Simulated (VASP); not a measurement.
## YN: single point with PBEsol

Crystal: YN.

```xyz
2
Lattice="0.0000 2.4400 2.4400 2.4400 0.0000 2.4400 2.4400 2.4400 0.0000" Properties=species:S:1:pos:R:3 pbc="T T T"
Y     0.0000    0.0000    0.0000
N     2.4400    2.4400    2.4400
```

```yaml
Program: VASP 6.6.1
Task: single point
Functional: PBEsol
Potentials_or_basis: VASP PAW PBE potentials, release 64 (Y_sv, N)
Cutoff: 600 eV
k_mesh: 6 × 6 × 6
Occupations: gaussian, width 0.1 eV
Spin: no spin polarisation
```

```
Pressure               : -2.5 GPa
Band gap on the k mesh : 0.09 eV (least direct gap 0.48 eV)
```

Levels at points of the mesh, in eV from the valence-band top:
| k point | band 4 | band 5 | band 6 | band 7 | band 8 | band 9 | band 10 | band 11 | band 12 | band 13 |
| --- | --- | --- | --- | --- | --- | --- | --- | --- | --- | --- |
| (0.00, 0.00, 0.00) | -20.34 | -12.88 | 0.00 | 0.00 | 0.00 | 3.09 | 3.09 | 3.09 | 4.12 | 5.12 |
| (0.50, 0.00, 0.00) | -20.43 | -11.05 | -4.16 | -2.28 | -2.28 | 5.71 | 6.40 | 6.40 | 6.66 | 10.27 |
| (0.50, 0.50, 0.00) | -20.68 | -12.43 | -1.50 | -0.39 | -0.39 | 0.09 | 6.89 | 7.28 | 7.98 | 7.98 |

Wall time 21 s on 1 thread of Intel(R) Xeon(R) Platinum 8259CL CPU @ 2.50GHz (Skylake/Cascade Lake), on a shared host, peak memory 0.17 GiB.

Caveat: semilocal functionals underestimate gaps, and a narrow one can read as zero; the PAW data sets were made with another functional, which shifts forces and pressure a little. A k mesh can miss the band edges.
